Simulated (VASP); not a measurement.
# BaTiO3 (R3m) in VASP: a series of runs

BaTiO3 is run at these levels: PBE; tasks: single point.

Everything below comes from runs of VASP 6.6.1. Logs are shortened: lines on timing, memory, paths and dates and some standing lists are left out, and cuts for length are marked.

**1. The cell of the first run**

Symmetry: R3m, No. 160, trigonal system. The conventional cell has a = 5.609 Å, b = 5.609 Å, c = 6.925 Å, α = 90.00°, β = 90.00°, γ = 120.00°. Ba (site symmetry 3m) has 12 O at 2.73 to 2.92 Å and 8 Ti at 3.36 to 3.56 Å within 3.6 Å. Ti (site symmetry 3m) has 6 O at 1.83 to 2.16 Å within 2.4 Å. O (site symmetry m) has 2 Ti at 1.83 to 2.16 Å within 2.4 Å.

**2. Single point, PBE (12.58 Å³/atom)**

Contents of INCAR:

```
SYSTEM = BaTiO3
PREC = Accurate
ENCUT = 1340
EDIFF = 1E-6
ISMEAR = 0
SIGMA = 0.01
LREAL = .FALSE.
LASPH = .TRUE.
NELM = 120
ALGO = Normal
ISIF = 2
LWAVE = .FALSE.
LCHARG = .FALSE.
GGA = PE
NBANDS = 28
GGA_COMPAT = .FALSE.
```

Contents of KPOINTS:

```
regular mesh
0
G
  6 6 6
  0 0 0
```

Contents of POSCAR:

```
BaTiO3
1.0
    2.8047399623      1.6193173722      2.3083951312
   -2.8047399623      1.6193173722      2.3083951312
    0.0000000000     -3.2386347445      2.3083951312
Ba Ti O
1 1 3
Direct
   -0.0054008912     -0.0054008912     -0.0054008912
    0.4803547845      0.4803547845      0.4803547845
    0.5112004268      0.5112004268      0.0218452530
    0.0218452530      0.5112004268      0.5112004268
    0.5112004268      0.0218452530      0.5112004268
```

Potentials or basis: VASP PAW PBE potentials, release 64 (Ba_sv, Ti_sv, O_h).

Launch:

```sh
cat potpaw_PBE.64/Ba_sv/POTCAR potpaw_PBE.64/Ti_sv/POTCAR potpaw_PBE.64/O_h/POTCAR > POTCAR
mpirun -np 1 vasp_std > vasp.out
```

OUTCAR:

```text
SYSTEM = BaTiO3
   PREC = Accurate
   ENCUT = 1340
   EDIFF = 1E-6
   ISMEAR = 0
   LREAL = .FALSE.
   LASPH = .TRUE.
   NELM = 120
   ISIF = 2
   GGA = PE

 ion  position               nearest neighbor table
   1  0.995  0.995  0.995-   3 2.73   4 2.73   5 2.73   4 2.81   5 2.81   5 2.81   4 2.81   3 2.81
                             3 2.81   3 2.92   4 2.92   5 2.92   2 3.36   2 3.41   2 3.41   2 3.41
   2  0.480  0.480  0.480-   4 1.83   5 1.83   3 1.83   5 2.16   4 2.16   3 2.16   1 3.36   1 3.41
                             1 3.41   1 3.41   1 3.47   1 3.47   1 3.47   1 3.56
   3  0.511  0.511  0.022-   2 1.83   2 2.16   1 2.73   1 2.81   1 2.81   1 2.92
   4  0.022  0.511  0.511-   2 1.83   2 2.16   1 2.73   1 2.81   1 2.81   1 2.92
   5  0.511  0.022  0.511-   2 1.83   2 2.16   1 2.73   1 2.81   1 2.81   1 2.92

  LATTYP: Found a trigonal (rhomboedric) cell.
 ALAT       =     3.9771149204
 COS(alpha) =     0.0053302280

  Lattice vectors:

 A1 = (   2.8047399623,   1.6193173722,   2.3083951312)
 A2 = (  -2.8047399623,   1.6193173722,   2.3083951312)
 A3 = (   0.0000000000,  -3.2386347445,   2.3083951312)

Analysis of symmetry for initial positions (statically):
=====================================================================
 Subroutine PRICEL returns:
 Original cell was already a primitive cell.

 Routine SETGRP: Setting up the symmetry group for a
 trigonal (rhombohedral) supercell.

 Subroutine GETGRP returns: Found  6 space group operations
 (whereof  6 operations were pure point group operations)
 out of a pool of 12 trial point group operations.

The static configuration has the point symmetry C_3v.

Analysis of symmetry for dynamics (positions and initial velocities):
=====================================================================
 Subroutine PRICEL returns:
 Original cell was already a primitive cell.

 Routine SETGRP: Setting up the symmetry group for a
 trigonal (rhombohedral) supercell.

 Subroutine GETGRP returns: Found  6 space group operations
 (whereof  6 operations were pure point group operations)
 out of a pool of 12 trial point group operations.

The dynamic configuration has the point symmetry C_3v.

 Subroutine INISYM returns: Found  6 space group operations
 (whereof  6 operations are pure point group operations),
 and found     1 'primitive' translations

----------------------------------------------------------------------------------------

                                     Primitive cell

  volume of cell :      62.9051

  direct lattice vectors                    reciprocal lattice vectors
     2.804739962  1.619317372  2.308395131     0.178269646  0.102924028  0.144400466
    -2.804739962  1.619317372  2.308395131    -0.178269646  0.102924028  0.144400466
     0.000000000 -3.238634745  2.308395131     0.000000000 -0.205848056  0.144400466

  length of vectors
     3.977114920  3.977114920  3.977114920     0.251445654  0.251445654  0.251445654

  position of ions in fractional coordinates (direct lattice)
     0.994599109  0.994599109  0.994599109
     0.480354785  0.480354785  0.480354785
     0.511200427  0.511200427  0.021845253
     0.021845253  0.511200427  0.511200427
     0.511200427  0.021845253  0.511200427

  ion indices of the primitive-cell ions
   primitive index   ion index
                 1           1
                 2           2
                 3           3
                 4           4
                 5           5

----------------------------------------------------------------------------------------

 KPOINTS: regular mesh

Automatic generation of k-mesh.
 Grid dimensions read from file:
 generate k-points for:    6    6    6

 Generating k-lattice:

  Cartesian coordinates                     Fractional coordinates (reciprocal lattice)
     0.029711608  0.017154005  0.024066744     0.166666667 -0.000000000  0.000000000
    -0.029711608  0.017154005  0.024066744    -0.000000000  0.166666667  0.000000000
     0.000000000 -0.034308009  0.024066744    -0.000000000 -0.000000000  0.166666667

  Length of vectors
     0.041907609  0.041907609  0.041907609

  Shift w.r.t. Gamma in fractional coordinates (k-lattice)
     0.000000000  0.000000000  0.000000000

 Subroutine IBZKPT returns following result:
 ===========================================

 Found     32 irreducible k-points:

 Following reciprocal coordinates:
            Coordinates               Weight
  0.000000  0.000000  0.000000      1.000000
  0.166667  0.000000  0.000000      6.000000
  0.333333  0.000000 -0.000000      6.000000
  0.500000 -0.000000  0.000000      3.000000
  0.166667  0.166667 -0.000000      6.000000
  0.333333  0.166667 -0.000000     12.000000
[... 16 lines left out ...]
  0.500000  0.500000  0.166667      6.000000
 -0.333333  0.500000  0.166667     12.000000
 [... further k-points ...]
   k-points           NKPTS =     32   k-points in BZ     NKDIM =     32   number of bands    NBANDS=     28
   number of dos      NEDOS =    301   number of ions     NIONS =      5
   total plane-waves  NPLWV = 110592
   dimension x,y,z NGX =    48 NGY =   48 NGZ =   48
   dimension x,y,z NGXF=    96 NGYF=   96 NGZF=   96
   ions per type =               1   1   3
   NGX,Y,Z   is equivalent  to a cutoff of  20.06, 20.06, 20.06 a.u.
   NGXF,Y,Z  is equivalent  to a cutoff of  40.13, 40.13, 40.13 a.u.
 SYSTEM =  BaTiO3
   PREC   = accura    normal or accurate (medium, high low for compatibility)
   ISTART =      0    job   : 0-new  1-cont  2-samecut
   ICHARG =      2    charge: 1-file 2-atom 10-const
   ISPIN  =      1    spin polarized calculation?
   LNONCOLLINEAR =      F non collinear calculations
   LSORBIT =      F    spin-orbit coupling
   LASPH  =      T    aspherical Exc in radial PAW
   ENCUT  = 1340.0 eV  98.49 Ry    9.92 a.u.  11.87 11.87 11.87*2*pi/ulx,y,z
   NELM   =    120;   NELMIN=  2; NELMDL= -5     # of ELM steps
   EDIFF  = 0.1E-05   stopping-criterion for ELM
   LREAL  =      F    real-space projection
   EDIFFG = 0.1E-04   stopping-criterion for IOM
   NSW    =      0    number of steps for IOM
   IBRION =     -1    ionic relax: 0-MD 1-quasi-New 2-CG
   NFREE  =      0    steps in history (QN), initial steepest desc. (CG)
   ISIF   =      2    stress and relaxation
   ISYM   =      2    0-nonsym 1-usesym 2-fastsym
   POTIM  = 0.5000    time-step for ionic-motion
   TEBEG  =    0.0;   TEEND  =   0.0 temperature during run
   PSTRESS=    0.0 pullay stress
   NELECT =      40.0000    total number of electrons
   NUPDOWN=      -1.0000    fix difference up-down
   EMIN   =  10.00;   EMAX   =-10.00  energy-range for DOS
   EFERMI =   0.00;   METHOD = LEGACY
   ISMEAR =     0;   SIGMA  =   0.01  broadening in eV -4-tet -1-fermi 0-gaus
   EFERMI_NEDOS =   21; number of points for ismear=-14 and -15
   IALGO  =     38    algorithm
   IMIX   =      4    mixing-type and parameters
     AMIX     =   0.40;   BMIX     =  1.00
     AMIX_MAG =   1.60;   BMIX_MAG =  1.00
  volume/ion in A,a.u.               =      12.58        84.90
  Fermi-wavevector in a.u.,A,eV,Ry     =   1.407774  2.660306 26.964389  1.981827
  Thomas-Fermi vector in A             =   2.529999
   LORBIT       =      0    0 simple, 1 ext, 2 COOP (PROOUT), +10 PAW based schemes
   GGA     = PE    functional components
   LHFCALC =     F    Hartree Fock is set to
   AEXX    =    0.0000 exact exchange contribution
   IVDW    =     0    specifies the selected vdW correction
   LEPSILON=     F    determine dielectric tensor
   LRPA    =     F    only Hartree local field effects (RPA)
 non-spin polarized calculation
 Gauss-broadening in eV      SIGMA  =   0.01
  energy-cutoff  :     1340.00
  volume of cell :       62.91
 maximum number of plane-waves:      7034
   NGX = 23   NGY = 23   NGZ = 23

 number of electron      40.0000002 magnetization

 Free energy of the ion-electron system (eV)
  ---------------------------------------------------
  ext. energy  EPLUGINS =         0.00000000
  ---------------------------------------------------
  free energy    TOTEN  =       -39.91160905 eV

  energy without entropy =      -39.91160905  energy(sigma->0) =      -39.91160905

 E-fermi :   4.3487     XC(G=0): -11.3356

 val. band max:        4.2531070005   @ k =   0.5000   0.5000   0.5000
 cond. band min:       7.0191723639   @ k =   0.0000   0.0000   0.0000
 fundamental gap:      2.7660653634
 Fermi energy:         4.3486539612

 k-point     1 :       0.0000    0.0000    0.0000
  band No.  band energies     occupation
      1     -51.7628      2.00000
      2     -28.0648      2.00000
      3     -28.0648      2.00000
      4     -28.0481      2.00000
      5     -20.4855      2.00000
      6     -12.5741      2.00000
[... 20 lines left out ...]
     27       9.3911      0.00000
     28      11.8401      0.00000

 k-point     2 :       0.1667    0.0000    0.0000
  band No.  band energies     occupation
      1     -51.7625      2.00000
      2     -28.0769      2.00000
      3     -28.0642      2.00000
      4     -28.0503      2.00000
      5     -20.4531      2.00000
      6     -12.6032      2.00000
[... 20 lines left out ...]
     27       9.9260      0.00000
     28      12.4928      0.00000

 k-point     3 :       0.3333    0.0000   -0.0000
  band No.  band energies     occupation
      1     -51.7619      2.00000
      2     -28.1052      2.00000
      3     -28.0630      2.00000
      4     -28.0506      2.00000
      5     -20.3869      2.00000
      6     -12.7475      2.00000
[... 20 lines left out ...]
     27      11.1924      0.00000
     28      12.7339      0.00000

 k-point     4 :       0.5000   -0.0000    0.0000
  band No.  band energies     occupation
      1     -51.7616      2.00000
      2     -28.1197      2.00000
      3     -28.0624      2.00000
      4     -28.0502      2.00000
      5     -20.3530      2.00000
      6     -12.8406      2.00000
[... 578 lines left out ...]
     27      11.8780      0.00000
     28      12.8930      0.00000

 k-point    23 :       0.5000    0.5000    0.1667
  band No.  band energies     occupation
      1     -51.7602      2.00000
      2     -28.1193      2.00000
      3     -28.1095      2.00000
      4     -28.0672      2.00000
      5     -20.2529      2.00000
      6     -12.1066      2.00000
[... 20 lines left out ...]
     27      12.9229      0.00000
     28      13.3069      0.00000

 k-point    24 :      -0.3333    0.5000    0.1667
  band No.  band energies     occupation
      1     -51.7605      2.00000
      2     -28.1168      2.00000
      3     -28.0993      2.00000
      4     -28.0673      2.00000
      5     -20.2730      2.00000
      6     -12.2864      2.00000
[... 20 lines left out ...]
     27      12.5695      0.00000
     28      13.0869      0.00000

 [... further k-points ...]

------------------------ aborting loop because EDIFF is reached ----------------------------------------

  FORCE on cell =-STRESS in cart. coord.  units (eV):
  Direction    XX          YY          ZZ          XY          YZ          ZX
  --------------------------------------------------------------------------------------
  -------------------------------------------------------------------------------------
  Total        5.1188372      5.1188372      4.6589308      0.0000000     -0.0000000     -0.0000000
  in kB      130.3754794    130.3754794    118.6617812      0.0000000     -0.0000000     -0.0000000
  external PRESSURE =     126.4709133 kB  Pullay stress =       0.0000000 kB

 VOLUME and BASIS-vectors are now :
 -----------------------------------------------------------------------------
  energy-cutoff  :     1340.00
  volume of cell :       62.91
      direct lattice vectors                 reciprocal lattice vectors
     2.804739962  1.619317372  2.308395131     0.178269646  0.102924028  0.144400466
    -2.804739962  1.619317372  2.308395131    -0.178269646  0.102924028  0.144400466
     0.000000000 -3.238634745  2.308395131     0.000000000 -0.205848056  0.144400466

 POSITION                                       TOTAL-FORCE (eV/Angst)
 -----------------------------------------------------------------------------------
      0.00000     -0.00000      6.88778         0.000000     -0.000000      0.134481
      0.00000     -0.00000      3.32655         0.000000     -0.000000      0.846146
      0.00000      1.58484      2.41053         0.000000      0.522272     -0.326875
     -1.37251     -0.79242      2.41053        -0.452301     -0.261136     -0.326875
      1.37251     -0.79242      2.41053         0.452301     -0.261136     -0.326875
 -----------------------------------------------------------------------------------
    total drift:                                0.000000      0.000000     -0.000478

  FREE ENERGIE OF THE ION-ELECTRON SYSTEM (eV)
  ---------------------------------------------------
  free  energy   TOTEN  =       -39.9116090481 eV

  energy  without entropy=      -39.9116090481  energy(sigma->0) =      -39.91160905
```

Run time: 5.8 min. Hardware: 1 thread of AMD EPYC 7R43 (Zen 3), shared host; peak memory 0.43 GiB.

What came out:

- Free energy: -39.9116 eV
- Pressure: 12.6 GPa
- Largest force: 0.846 eV/Å
- Band gap on the k mesh: 2.77 eV (least direct gap 3.27 eV)

Forces in eV/Å, atoms in the order of the input:
```
Ba   0.000  0.000  0.134
Ti   0.000  0.000  0.846
O    0.000  0.522 -0.327
O   -0.452 -0.261 -0.327
O    0.452 -0.261 -0.327
```

Stress tensor (GPa, compression positive):
```
13.04  0.00  0.00
 0.00 13.04  0.00
 0.00  0.00 11.87
```

Levels at points of the mesh, in eV from the valence-band top:
| k point | band 16 | band 17 | band 18 | band 19 | band 20 | band 21 | band 22 | band 23 | band 24 | band 25 |
| --- | --- | --- | --- | --- | --- | --- | --- | --- | --- | --- |
| (0.00, 0.00, 0.00) | -1.46 | -1.08 | -0.68 | -0.50 | -0.50 | 2.77 | 2.77 | 2.97 | 4.96 | 4.96 |
| (0.50, 0.00, 0.00) | -2.15 | -1.75 | -1.57 | -1.06 | -0.87 | 2.95 | 4.05 | 4.21 | 4.90 | 6.48 |
| (0.50, 0.50, 0.00) | -2.79 | -1.54 | -0.89 | -0.81 | -0.10 | 4.16 | 4.17 | 4.48 | 5.39 | 7.96 |
| (0.50, 0.50, 0.50) | -2.36 | -2.29 | -0.04 | -0.04 | 0.00 | 4.55 | 4.78 | 4.78 | 6.71 | 6.71 |

Caveat: the cell stands under pressure; spin-orbit coupling is left out, which moves the levels of the heavy elements. A k mesh can miss the band edges.

[end of part 1 of 2]
